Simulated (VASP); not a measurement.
# Hf (P6_3/mmc) in VASP: single point with PBEsol

Aim: the single point of Hf with PBEsol.

Everything below comes from runs of VASP 6.6.1. Logs are shortened: lines on timing, memory, paths and dates and some standing lists are left out, and cuts for length are marked.

## 1. The cell of the first run

It takes space group P6_3/mmc (No. 194, hexagonal). The conventional cell has a = 3.160 Å, b = 3.160 Å, c = 4.996 Å, α = 90.00°, β = 90.00°, γ = 120.00°. Hf (site symmetry -6m2) has 12 Hf at 3.09 to 3.16 Å within 4.1 Å.

## 2. Single point, PBEsol

File INCAR:

```
ALGO = Normal ; EDIFF = 1E-6
ENCUT = 500 ; GGA = PS
GGA_COMPAT = F ; ISIF = 2
ISMEAR = 0 ; LASPH = T
LCHARG = F ; LREAL = F
LWAVE = F ; NBANDS = 17
NELM = 120 ; PREC = Accurate
SIGMA = 0.1
```

File KPOINTS:

```
k-points
0
Gamma
  15 15 8
```

File POSCAR:

```
Hf
1.0
    3.1603678978      0.0000000029      0.0000000000
   -1.5801839514      2.7369588833      0.0000000000
    0.0000000000      0.0000000000      4.9958824705
Hf
2
Direct
    0.3333333333      0.6666666667      0.2500000000
    0.6666666667      0.3333333333      0.7500000000
```

Potentials or basis: VASP PAW PBE potentials, release 64 (Hf_pv).

On the command line:

```console
$ cat potpaw_PBE.64/Hf_pv/POTCAR > POTCAR
$ mpirun -np 1 vasp_std > vasp.out
```

OUTCAR:

```text
EDIFF = 1E-6
   ENCUT = 500
   GGA = PS
   ISIF = 2
   ISMEAR = 0
   LASPH = T
   LREAL = F
   NELM = 120
   PREC = Accurate

 ion  position               nearest neighbor table
   1  0.333  0.667  0.250-   2 3.09   2 3.09   2 3.09   2 3.09   2 3.09   2 3.09
   2  0.667  0.333  0.750-   1 3.09   1 3.09   1 3.09   1 3.09   1 3.09   1 3.09

  LATTYP: Found a hexagonal cell.
 ALAT       =     3.1603678978
 C/A-ratio  =     1.5807914243

  Lattice vectors:

 A1 = (   3.1603678978,   0.0000000029,   0.0000000000)
 A2 = (  -1.5801839514,   2.7369588833,   0.0000000000)
 A3 = (   0.0000000000,   0.0000000000,   4.9958824705)

Analysis of symmetry for initial positions (statically):
=====================================================================
 Subroutine PRICEL returns:
 Original cell was already a primitive cell.

 Routine SETGRP: Setting up the symmetry group for a
 hexagonal supercell.

 Subroutine GETGRP returns: Found 24 space group operations
 (whereof 12 operations were pure point group operations)
 out of a pool of 24 trial point group operations.

The static configuration has the point symmetry D_3d.
 The point group associated with its full space group is D_6h.

Analysis of symmetry for dynamics (positions and initial velocities):
=====================================================================
 Subroutine PRICEL returns:
 Original cell was already a primitive cell.

 Routine SETGRP: Setting up the symmetry group for a
 hexagonal supercell.

 Subroutine GETGRP returns: Found 24 space group operations
 (whereof 12 operations were pure point group operations)
 out of a pool of 24 trial point group operations.

The dynamic configuration has the point symmetry D_3d.
 The point group associated with its full space group is D_6h.

 Subroutine INISYM returns: Found 24 space group operations
 (whereof 12 operations are pure point group operations),
 and found     1 'primitive' translations

----------------------------------------------------------------------------------------

                                     Primitive cell

  volume of cell :      43.2134

  direct lattice vectors                    reciprocal lattice vectors
     3.160367898  0.000000003  0.000000000     0.316418857  0.182684513  0.000000000
    -1.580183951  2.736958883  0.000000000    -0.000000000  0.365369025  0.000000000
[... 78 lines left out ...]
   ICHARG =      2    charge: 1-file 2-atom 10-const
   ISPIN  =      1    spin polarized calculation?
   LNONCOLLINEAR =      F non collinear calculations
   LSORBIT =      F    spin-orbit coupling
   LASPH  =      T    aspherical Exc in radial PAW
   ENCUT  =  500.0 eV  36.75 Ry    6.06 a.u.   5.76  5.76  9.11*2*pi/ulx,y,z
   NELM   =    120;   NELMIN=  2; NELMDL= -5     # of ELM steps
   EDIFF  = 0.1E-05   stopping-criterion for ELM
   LREAL  =      F    real-space projection
   EDIFFG = 0.1E-04   stopping-criterion for IOM
   NSW    =      0    number of steps for IOM
   IBRION =     -1    ionic relax: 0-MD 1-quasi-New 2-CG
   NFREE  =      0    steps in history (QN), initial steepest desc. (CG)
   ISIF   =      2    stress and relaxation
   ISYM   =      2    0-nonsym 1-usesym 2-fastsym
   POTIM  = 0.5000    time-step for ionic-motion
   TEBEG  =    0.0;   TEEND  =   0.0 temperature during run
   PSTRESS=    0.0 pullay stress
   NELECT =      20.0000    total number of electrons
   NUPDOWN=      -1.0000    fix difference up-down
   EMIN   =  10.00;   EMAX   =-10.00  energy-range for DOS
   EFERMI =   0.00;   METHOD = LEGACY
   ISMEAR =     0;   SIGMA  =   0.10  broadening in eV -4-tet -1-fermi 0-gaus
   EFERMI_NEDOS =   21; number of points for ismear=-14 and -15
   IALGO  =     38    algorithm
   IMIX   =      4    mixing-type and parameters
     AMIX     =   0.40;   BMIX     =  1.00
     AMIX_MAG =   1.60;   BMIX_MAG =  1.00
  volume/ion in A,a.u.               =      21.61       145.81
  Fermi-wavevector in a.u.,A,eV,Ry     =   1.266326  2.393009 21.818044  1.603581
  Thomas-Fermi vector in A             =   2.399532
   LORBIT       =      0    0 simple, 1 ext, 2 COOP (PROOUT), +10 PAW based schemes
   GGA     = PS    functional components
   LHFCALC =     F    Hartree Fock is set to
   AEXX    =    0.0000 exact exchange contribution
   IVDW    =     0    specifies the selected vdW correction
   LEPSILON=     F    determine dielectric tensor
   LRPA    =     F    only Hartree local field effects (RPA)
 non-spin polarized calculation
 Gauss-broadening in eV      SIGMA  =   0.10
  energy-cutoff  :      500.00
  volume of cell :       43.21
 maximum number of plane-waves:      1114
 NGX is ok and might be reduce to    24

 number of electron      19.9999997 magnetization

 Free energy of the ion-electron system (eV)
  ---------------------------------------------------
  ext. energy  EPLUGINS =         0.00000000
  ---------------------------------------------------
  free energy    TOTEN  =       -21.01000178 eV

  energy without entropy =      -21.00256253  energy(sigma->0) =      -21.00628215

 E-fermi :   5.0071     XC(G=0): -11.5513

 val. band max:        4.9876034966   @ k =   0.0667   0.0667   0.1250
 cond. band min:       5.0204843805   @ k =   0.0667  -0.0000   0.5000
 fundamental gap:      0.0328808839
 Fermi energy:         5.0071429683

 k-point     1 :       0.0000    0.0000    0.0000
  band No.  band energies     occupation
      1     -26.0115      2.00000
      2     -25.1691      2.00000
      3     -25.1691      2.00000
      4     -25.0289      2.00000
      5     -25.0248      2.00000
      6     -25.0248      2.00000
[... 457 lines left out ...]
      4     -25.4813      2.00000
      5     -25.3326      2.00000
      6     -25.2707      2.00000
[... 9 lines left out ...]
     16      11.1676      0.00000
     17      11.6639      0.00000

 [... further k-points ...]
[... 5 lines left out ...]
  --------------------------------------------------------------------------------------
  -------------------------------------------------------------------------------------
  Total       -0.0915112     -0.0915112     -0.1230629     -0.0000000      0.0000000      0.0000000
  in kB       -3.3928660     -3.3928660     -4.5626764     -0.0000000      0.0000000      0.0000000
  external PRESSURE =      -3.7828028 kB  Pullay stress =       0.0000000 kB

 VOLUME and BASIS-vectors are now :
 -----------------------------------------------------------------------------
  energy-cutoff  :      500.00
  volume of cell :       43.21
      direct lattice vectors                 reciprocal lattice vectors
     3.160367898  0.000000003  0.000000000     0.316418857  0.182684513  0.000000000
    -1.580183951  2.736958883  0.000000000    -0.000000000  0.365369025  0.000000000
     0.000000000  0.000000000  4.995882470     0.000000000  0.000000000  0.200164837

 POSITION                                       TOTAL-FORCE (eV/Angst)
 -----------------------------------------------------------------------------------
     -0.00000      1.82464      1.24897        -0.000000      0.000000      0.000000
      1.58018      0.91232      3.74691         0.000000     -0.000000      0.000000
 -----------------------------------------------------------------------------------
    total drift:                               -0.000000      0.000000     -0.000000

  FREE ENERGIE OF THE ION-ELECTRON SYSTEM (eV)
  ---------------------------------------------------
  free  energy   TOTEN  =       -21.0100017758 eV

  energy  without entropy=      -21.0025625290  energy(sigma->0) =      -21.00628215
```

OSZICAR:

```text
N       E                     dE             d eps       ncg     rms          rms(c)
DAV:   1     0.486852902920E+02    0.48685E+02   -0.11159E+04  4590   0.109E+03
DAV:   2    -0.199006132767E+02   -0.68586E+02   -0.67015E+02  5955   0.246E+02
DAV:   3    -0.217501509272E+02   -0.18495E+01   -0.18290E+01  5825   0.271E+01
DAV:   4    -0.217654986194E+02   -0.15348E-01   -0.15339E-01  5778   0.290E+00
DAV:   5    -0.217656399184E+02   -0.14130E-03   -0.14127E-03  5865   0.251E-01    0.670E+01
DAV:   6    -0.212147806855E+02    0.55086E+00   -0.49037E-01  5509   0.442E+00    0.397E+01
DAV:   7    -0.210203322973E+02    0.19445E+00   -0.81457E-01  5565   0.548E+00    0.187E+00
DAV:   8    -0.210099052655E+02    0.10427E-01   -0.51345E-02  5370   0.148E+00    0.383E-01
DAV:   9    -0.210100104982E+02   -0.10523E-03   -0.11583E-03  6235   0.238E-01    0.190E-01
DAV:  10    -0.210099999598E+02    0.10538E-04   -0.42106E-05  5412   0.445E-02    0.166E-01
DAV:  11    -0.210100016652E+02   -0.17054E-05   -0.35261E-06  5798   0.126E-02    0.155E-02
DAV:  12    -0.210100017758E+02   -0.11063E-06   -0.35486E-07  2971   0.409E-03
   1 F= -.21010002E+02 E0= -.21006282E+02  d E =-.743925E-02
```

Run time: 1.9 min. Hardware: 1 thread of Intel Xeon 8481C, shared host; peak memory 0.21 GiB.

What came out:

```
Free energy            : -21.0100 eV
Pressure               : -0.4 GPa
Band gap on the k mesh : zero (bands 10 and 11 overlap by 1.61 eV)
```

Stress tensor (GPa, compression positive):
```
-0.34  0.00  0.00
 0.00 -0.34  0.00
 0.00  0.00 -0.46
```

Caveat: the PAW data sets were made with another functional, which shifts forces and pressure a little; spin-orbit coupling is left out, which moves the levels of the heavy elements.

The gap in the log of VASP goes by the Fermi energy; the results here count the filled bands.